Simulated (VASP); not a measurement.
The system is GaBiO2.

```
Ga Bi O
1.0
     4.10588    0.00000    0.00000
     0.00000    4.10588    0.00000
     0.00000    0.00000    4.38955
Ga Bi O
1 1 2
Direct
  0.50000 0.50000 0.00000
  0.50000 0.50000 0.50000
  0.00000 0.50000 0.50000
  0.50000 0.00000 0.50000
```

The cell was generated, and may not be a known phase.

- Program: VASP 6.6.1
- Task: relaxation of cell and atoms
- Functional: PBE
- Potentials or basis: VASP PAW PBE potentials, release 64 (Ga_d, Bi_d, O)
- Cutoff: 600 eV
- k mesh: 4 × 4 × 3
- Occupations: gaussian, width 0.15 eV
- Spin: no spin polarisation

At the start: pressure 38.2 GPa; volume 18.50 Å³/atom.

**Question.** Where does the relaxation end?

**Answer.** Over 8 steps the energy falls by 989.8 meV/atom and the volume is 26.60 Å³/atom (+43.8 %); space group P4/mmm (No. 123, to 0.1 Å) before and after.

Step by step:
```tsv
step	energy change (eV)	largest force (eV/Å)	pressure (GPa)	volume (Å³)
1	0.0000	0.0000	38.18	74.00
2	-3.3353	0.0000	-7.39	129.22
3	-3.9327	0.0000	0.35	105.11
4	-3.9425	0.0000	-1.04	108.13
5	-3.9430	0.0000	-0.71	107.38
6	-3.9575	0.0000	0.52	105.46
7	-3.9578	0.0000	0.35	105.71
8	-3.9592	0.0000	0.05	106.42
```

Final structure:
```
CELL_PARAMETERS angstrom
4.34540 0.00000 0.00000
0.00000 4.34540 0.00000
0.00000 0.00000 5.63574
ATOMIC_POSITIONS crystal
Ga 0.50000 0.50000 0.00000
Bi 0.50000 0.50000 0.50000
O 0.00000 0.50000 0.50000
O 0.50000 0.00000 0.50000
```

Caveat: the k points lie up to 0.37 Å⁻¹ apart in the final cell; the volume moved by over 15 % at a fixed basis, so the end points are rough.

Cost: the PBE cell relaxation behind this (4 atoms in its input) needed 4.9 min of wall time on one MPI rank of Intel Xeon (Emerald Rapids). Command: `mpirun -np 1 vasp_std > vasp.out`. The host was shared with other jobs, which can slow a run.
